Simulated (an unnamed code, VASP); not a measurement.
Si12CO: VASP beside the unnamed code

The input INCAR:

```
SYSTEM = Si12CO
  PREC = Accurate
  ENCUT = 520
  EDIFF = 1E-6
  ISMEAR = 0
  SIGMA = 0.05
  LREAL = .False.
  LASPH = .True.
  NELM = 120
  ALGO = Normal
  ISIF = 2
  LWAVE = .False.
  LCHARG = .False.
  LDIPOL = .True.
  IDIPOL = 3
  DIPOL = 0.5 0.5 0.295
  GGA = PE
  NBANDS = 42
  GGA_COMPAT = .False.
  NELMDL = -8
```

The input KPOINTS:

```
Automatic mesh
0
Gamma
  4 5 1
  0 0 0
```

Contents of POSCAR:

```
Si12CO
1.0
    7.7350711403      0.0000000000      0.0000000000
    0.0000000000      5.4695212563      0.0000000000
    0.0000000000      0.0000000000     21.7238421161
Si C O
12 1 1
Direct
    0.2500000000      0.0000000000      0.1841294914
    0.7500000000      0.0000000000      0.1841294914
    0.0000000000      0.2500000000      0.1841294914
    0.5000000000      0.2500000000      0.1841294914
    0.0000000000      0.5024402206      0.2710384099
    0.5000000000      0.5024402206      0.2710384099
    0.2500000000      0.7475597794      0.2710384099
    0.7500000000      0.7475597794      0.2710384099
    0.2500000000      0.0098635024      0.3555467801
    0.7500000000      0.0098635024      0.3555467801
    0.0000000000      0.2401364976      0.3555467801
    0.5000000000      0.2401364976      0.3555467801
    0.0000000000      0.0098635024      0.4222937207
    0.0865830837     -0.0767195814      0.4600514922
```

Input for the unnamed code:

```yaml
crystal:
  lattice:
    - [7.7350711403, 0.0, 0.0]
    - [0.0, 5.4695212563, 0.0]
    - [0.0, 0.0, 21.7238421161]
  atoms:
    - { symbol: Si, position: [0.25, 0.0, 0.1841294914] }
    - { symbol: Si, position: [0.75, 0.0, 0.1841294914] }
    - { symbol: Si, position: [0.0, 0.25, 0.1841294914] }
    - { symbol: Si, position: [0.5, 0.25, 0.1841294914] }
    - { symbol: Si, position: [0.0, 0.5024402206, 0.2710384099] }
    - { symbol: Si, position: [0.5, 0.5024402206, 0.2710384099] }
    - { symbol: Si, position: [0.25, 0.7475597794, 0.2710384099] }
    - { symbol: Si, position: [0.75, 0.7475597794, 0.2710384099] }
    - { symbol: Si, position: [0.25, 0.0098635024, 0.3555467801] }
    - { symbol: Si, position: [0.75, 0.0098635024, 0.3555467801] }
    - { symbol: Si, position: [0.0, 0.2401364976, 0.3555467801] }
    - { symbol: Si, position: [0.5, 0.2401364976, 0.3555467801] }
    - { symbol: C, position: [0.0, 0.0098635024, 0.4222937207] }
    - { symbol: O, position: [0.0865830837, -0.0767195814, 0.4600514922] }
basis:
  ecutwfc: 420
kpoints:
  mp_grid: { grid: [4, 5, 1] }
hamiltonian:
  xc: pbe
  pseudopotentials: { kind: paw, paw: { folder: soft_1 } }
scf:
  occupations: { method: gaussian, width: 0.05 }
output:
  forces: true
  eigenvalues: true
efield:
  axis: 3
  dipole_correction: true
  ramp_width: 0.04
```

Alike in both runs: task single point; functional PBE; k mesh 4 × 5 × 1; occupations gaussian, width 0.05 eV; no spin polarisation.

|  | VASP | unnamed code |
| --- | --- | --- |
| version | VASP 6.6.1 | unnamed code |
| potentials or method | VASP PAW PBE potentials, release 64 (Si, C, O) | scalar-relativistic, plane waves, PAW |
| plane-wave cutoff (eV) | 520 | 420 |
| valence electrons in the cell | 58 | 58 |

```csv
,VASP,unnamed code,unnamed code less VASP
gap on the k mesh at the Fermi level (eV),none,none,-
rms of the force components (eV/Å),0.750,0.620,-0.1297
```

Atom by atom the forces differ by 0.175 eV/Å (rms over components). A gap of «none» marks a metal or a gap that the smearing closes.

Noted on VASP's run: the standard files for N, O and F lose accuracy on very short bonds.

Run times:

- unnamed code: 15 s of wall time on 1 thread of an AMD EPYC 9R45 (Zen 5), started by `dft run input.yaml --threads 1 --pin off --max-ram 3072MiB --backend cpu --events-out ev --progress --plain --runs-dir out`.

Each run was timed once on a shared host, so it is rough. A run may also have computed things that aren't shown. The unnamed code was a development build.
